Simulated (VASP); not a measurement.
# WSe2 in VASP: single point with PBE+D3(BJ)

Aim: the single point of WSe2 with PBE+D3(BJ).

Program: VASP 6.6.1. These are calculated values, not measurements. Logs are shortened: lines on timing, memory, paths and dates and some standing lists are left out, and cuts for length are marked.

**1. The cell of the first run**

The cell holds a slab with vacuum, 6 atoms: a = 3.243 Å, b = 3.243 Å, c = 46.520 Å, α = 90.00°, β = 90.00°, γ = 120.00°.

**2. Single point, PBE+D3(BJ)**

File INCAR:

```
SYSTEM = WSe2
PREC = Accurate
ENCUT = 400
EDIFF = 1E-6
ISMEAR = 0
SIGMA = 0.1
LREAL = .False.
LASPH = .True.
NELM = 120
ALGO = Normal
ISIF = 2
LWAVE = .False.
LCHARG = .True.
LDIPOL = .True.
IDIPOL = 3
DIPOL = 0.5 0.5 0.500
GGA = PE
IVDW = 12
LELF = .True.
LVHAR = .True.
LVACPOTAV = .True.
NBANDS = 35
GGA_COMPAT = .False.
NELMDL = -8
```

File KPOINTS:

```
Automatic mesh
0
Gamma
  12 12 1
  0 0 0
```

File POSCAR:

```
WSe2
1.0
    3.2429383234      0.0000000000      0.0000000000
   -1.6214691617      2.8084669710      0.0000000000
    0.0000000000      0.0000000000     46.5200138893
W Se
2 4
Direct
    0.0000000000      0.0000000000      0.4302338769
    0.5000000000      0.0000000000      0.5697661231
    0.3328080814      0.6656161629      0.4675123457
    0.6663458474      0.3326916948      0.3928966966
    0.1663458474      0.3326916948      0.6071033034
    0.8328080814      0.6656161629      0.5324876543
```

Potentials or basis: VASP PAW PBE potentials, release 64 (W_sv, Se).

The run is started by

```console
cat potpaw_PBE.64/W_sv/POTCAR potpaw_PBE.64/Se/POTCAR > POTCAR
mpirun -np 1 vasp_std > vasp.out
```

OUTCAR:

```text
SYSTEM = WSe2
   PREC = Accurate
   ENCUT = 400
   EDIFF = 1E-6
   ISMEAR = 0
   LREAL = .False.
   LASPH = .True.
   NELM = 120
   ISIF = 2
   GGA = PE
   IVDW = 12
   NELMDL = -8
 IVDW          = 12

 ion  position               nearest neighbor table
   1  0.000  0.000  0.430-   3 2.55   3 2.55   3 2.55   4 2.55   4 2.55   4 2.56
   2  0.500  0.000  0.570-   6 2.55   6 2.55   6 2.55   5 2.55   5 2.55   5 2.56
   3  0.333  0.666  0.468-   1 2.55   1 2.55   1 2.55
   4  0.666  0.333  0.393-   1 2.55   1 2.55   1 2.56
   5  0.166  0.333  0.607-   2 2.55   2 2.55   2 2.56
   6  0.833  0.666  0.532-   2 2.55   2 2.55   2 2.55

  LATTYP: Found a hexagonal cell.
 ALAT       =     3.2429383234
 C/A-ratio  =    14.3450196242

  Lattice vectors:

 A1 = (   3.2429383234,   0.0000000000,   0.0000000000)
 A2 = (  -1.6214691617,   2.8084669710,   0.0000000000)
 A3 = (   0.0000000000,   0.0000000000,  46.5200138893)

Analysis of symmetry for initial positions (statically):
=====================================================================
 Subroutine PRICEL returns:
 Original cell was already a primitive cell.

 Routine SETGRP: Setting up the symmetry group for a
 hexagonal supercell.

 Subroutine GETGRP returns: Found  4 space group operations
 (whereof  2 operations were pure point group operations)
 out of a pool of 24 trial point group operations.

The static configuration has the point symmetry C_1h.
 The point group associated with its full space group is C_2v.

Analysis of symmetry for dynamics (positions and initial velocities):
=====================================================================
 Subroutine PRICEL returns:
 Original cell was already a primitive cell.

 Routine SETGRP: Setting up the symmetry group for a
 hexagonal supercell.

 Subroutine GETGRP returns: Found  4 space group operations
 (whereof  2 operations were pure point group operations)
 out of a pool of 24 trial point group operations.

The dynamic configuration has the point symmetry C_1h.
 The point group associated with its full space group is C_2v.

 Subroutine INISYM returns: Found  4 space group operations
 (whereof  2 operations are pure point group operations),
 and found     1 'primitive' translations

----------------------------------------------------------------------------------------

                                     Primitive cell

  volume of cell :     423.6896

[... 104 lines left out ...]
   POTIM  = 0.5000    time-step for ionic-motion
   TEBEG  =    0.0;   TEEND  =   0.0 temperature during run
   PSTRESS=    0.0 pullay stress
   NELECT =      52.0000    total number of electrons
   NUPDOWN=      -1.0000    fix difference up-down
   EMIN   =  10.00;   EMAX   =-10.00  energy-range for DOS
   EFERMI =   0.00;   METHOD = LEGACY
   ISMEAR =     0;   SIGMA  =   0.10  broadening in eV -4-tet -1-fermi 0-gaus
   EFERMI_NEDOS =   21; number of points for ismear=-14 and -15
   IALGO  =     38    algorithm
   IMIX   =      4    mixing-type and parameters
     AMIX     =   0.40;   BMIX     =  1.00
     AMIX_MAG =   1.60;   BMIX_MAG =  1.00
  volume/ion in A,a.u.               =      70.61       476.53
  Fermi-wavevector in a.u.,A,eV,Ry     =   0.813567  1.537419  9.005578  0.661891
  Thomas-Fermi vector in A             =   1.923316
   LORBIT       =      0    0 simple, 1 ext, 2 COOP (PROOUT), +10 PAW based schemes
   GGA     = PE    functional components
   LHFCALC =     F    Hartree Fock is set to
   AEXX    =    0.0000 exact exchange contribution
   IVDW    =    12    specifies the selected vdW correction
   LEPSILON=     F    determine dielectric tensor
   LRPA    =     F    only Hartree local field effects (RPA)
 non-spin polarized calculation
 Gauss-broadening in eV      SIGMA  =   0.10
  energy-cutoff  :      400.00
  volume of cell :      423.69
 maximum number of plane-waves:      7759
 NGX is ok and might be reduce to    24
   NGX = 11   NGY = 11   NGZ =151

 dipolmoment           0.000000      0.000000     -0.000000 electrons x Angstroem

 number of electron      52.0000001 magnetization

 dipolmoment           0.000000      0.000000      0.000000 electrons x Angstroem

 Free energy of the ion-electron system (eV)
  ---------------------------------------------------
  ext. energy  EPLUGINS =         0.00000000
  ---------------------------------------------------
  free energy    TOTEN  =       -41.61356388 eV

  energy without entropy =      -41.60321602  energy(sigma->0) =      -41.60838995

 E-fermi :  -1.1639     XC(G=0):  -3.3293

 val. band max:       -1.1773956153   @ k =  -0.3333   0.1667   0.0000
 cond. band min:      -1.1536309245   @ k =   0.2500   0.1667   0.0000
 fundamental gap:      0.0237646907
 Fermi energy:        -1.1638969714

 k-point     1 :       0.0000    0.0000    0.0000
  band No.  band energies     occupation
      1     -75.9459      2.00000
      2     -75.9459      2.00000
      3     -40.1450      2.00000
      4     -40.1450      2.00000
      5     -40.0735      2.00000
      6     -40.0735      2.00000
[... 901 lines left out ...]
     34       2.6381      0.00000
     35       3.7414      0.00000

 [... further k-points ...]

------------------------ aborting loop because EDIFF is reached ----------------------------------------

 Edisp (eV)   -2.45253

 E8    (eV) :    -1.1299

  FORCE on cell =-STRESS in cart. coord.  units (eV):
  Direction    XX          YY          ZZ          XY          YZ          ZX
  --------------------------------------------------------------------------------------
  -------------------------------------------------------------------------------------
  Total       0.62954     0.21819     0.23506     0.00000     0.00000     0.00000
  in kB       2.38061     0.82509     0.88887     0.00000     0.00000     0.00000
  external pressure =        1.36 kB  Pullay stress =        0.00 kB

 VOLUME and BASIS-vectors are now :
 -----------------------------------------------------------------------------
  energy-cutoff  :      400.00
  volume of cell :      423.69
      direct lattice vectors                 reciprocal lattice vectors
     3.242938323  0.000000000  0.000000000     0.308362325  0.178033071  0.000000000
    -1.621469162  2.808466971  0.000000000     0.000000000  0.356066142  0.000000000
     0.000000000  0.000000000 46.520013889     0.000000000  0.000000000  0.021496124

 POSITION                                       TOTAL-FORCE (eV/Angst)
 -----------------------------------------------------------------------------------
      0.00000      0.00000     20.01449         0.000000      0.005527      0.004654
      1.62147      0.00000     26.50553         0.000000      0.005527     -0.004654
     -0.00000      1.86936     21.74868        -0.000000     -0.002428      0.035037
      1.62147      0.93435     18.27756         0.000000     -0.003099     -0.042846
      0.00000      0.93435     28.24245         0.000000     -0.003099      0.042846
      1.62147      1.86936     24.77133        -0.000000     -0.002428     -0.035037
 -----------------------------------------------------------------------------------
    total drift:                               -0.000000      0.000084      0.000000

  FREE ENERGIE OF THE ION-ELECTRON SYSTEM (eV)
  ---------------------------------------------------
  free  energy   TOTEN  =       -44.0660921682 eV

  energy  without entropy=      -44.0557443079  energy(sigma->0) =      -44.06091824

 vacuum level on the upper side and lower side of the slab         3.183         3.183
```

stdout:

```text
POSCAR found type information on POSCAR W Se
 POSCAR found :  2 types and       6 ions
 scaLAPACK will be used
 LDA part: xc-table for (Slater+PW92), standard interpolation
 POSCAR, INCAR and KPOINTS ok, starting setup
 FFT: planning ... GRIDC
 FFT: planning ... GRID_SOFT
 FFT: planning ... GRID
 WAVECAR not read
 entering main loop
 -----------------------------------------------------------------------------
|                                                                             |
|           W    W    AA    RRRRR   N    N  II  N    N   GGGG   !!!           |
|           W    W   A  A   R    R  NN   N  II  NN   N  G    G  !!!           |
|           W    W  A    A  R    R  N N  N  II  N N  N  G       !!!           |
|           W WW W  AAAAAA  RRRRR   N  N N  II  N  N N  G  GGG   !            |
|           WW  WW  A    A  R   R   N   NN  II  N   NN  G    G                |
|           W    W  A    A  R    R  N    N  II  N    N   GGGG   !!!           |
|                                                                             |
|     Did not find any points to average over, which means that no vacuum     |
|     field-free region was found. Please increase the size of  your cell     |
|     in the dimension of the dipole correction to obtain accurate            |
|     workfunction values.                                                    |
|                                                                             |
 -----------------------------------------------------------------------------
```

Wall time 21 min (1 thread of Oxide Virtual Turin-like, shared host); peak memory 0.64 GiB.

Results:

```yaml
Free_energy: -44.0661 eV
Largest_force: 0.043 eV/Å
Band_gap_on_the_k_mesh: zero (bands 26 and 27 overlap by 0.34 eV)
Dispersion_energy_per_atom: -0.409 eV
```

Forces in eV/Å, atoms in the order of the input:
```
W    0.000  0.006  0.005
W    0.000  0.006 -0.005
Se   0.000 -0.002  0.035
Se   0.000 -0.003 -0.043
Se   0.000 -0.003  0.043
Se   0.000 -0.002 -0.035
```

Levels at points of the mesh, in eV from the Fermi level:
```csv
k point,band 24,band 25,band 26,band 27,band 28,band 29
"(0.00, 0.00, 0.00)",-0.57,-0.57,-0.57,0.32,0.39,0.45
"(0.50, 0.00, 0.00)",-2.39,-1.34,-1.34,1.74,1.74,1.99
"(0.00, 0.50, 0.00)",-2.13,-1.44,-1.25,1.72,1.74,1.74
```

Caveat: spin-orbit coupling is left out, which moves the levels of the heavy elements.

The gap in the log of VASP goes by the Fermi energy; the results here count the filled bands.